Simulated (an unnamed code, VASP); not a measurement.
# Ir in VASP and in the unnamed code

```
CELL_PARAMETERS angstrom
0.00000 1.90609 1.90609
1.90609 0.00000 1.90609
1.90609 1.90609 0.00000
ATOMIC_POSITIONS crystal
Ir 0.00000 0.00000 0.00000
```

Alike in both runs: task single point; functional LDA; k mesh 14 × 14 × 14; no spin polarisation.

|  | VASP | unnamed code |
| --- | --- | --- |
| version | VASP 6.6.1 | unnamed code |
| potentials or method | VASP PAW LDA potentials, release 64 (Ir), cutoff 520 eV | plane waves (420 eV) with PAW, scalar-relativistic |
| occupations | methfessel-paxton of order 1, width 0.2 eV | cold, width 0.2 eV |
| valence electrons in the cell | 9 | 17 |

The unnamed code gave:

```
pressure (GPa) : -0.2
```

Task: Which values does VASP return?

Result: Pressure (GPa): 2.4.

LDA's correlation is that of Perdew and Zunger in VASP and of Perdew and Wang (1992) in the unnamed code. VASP's potentials hold 9 valence electrons a cell and the unnamed code's 17, so a difference there can come from the potentials and not from the codes.

Neither program's run includes spin-orbit coupling.

Time and hardware:

- unnamed code: 0.59 s of wall time on 2 threads of an Arm Neoverse V2, started by `dft run input.yaml --threads 2 --pin off --max-ram 5120MiB --backend cpu --events-out ev --progress --plain --runs-dir out`.

Each run was timed once on a host shared with other jobs, which can slow it. A time includes anything else that the run computed. The unnamed code was a development build. These times show the scale of the cost.
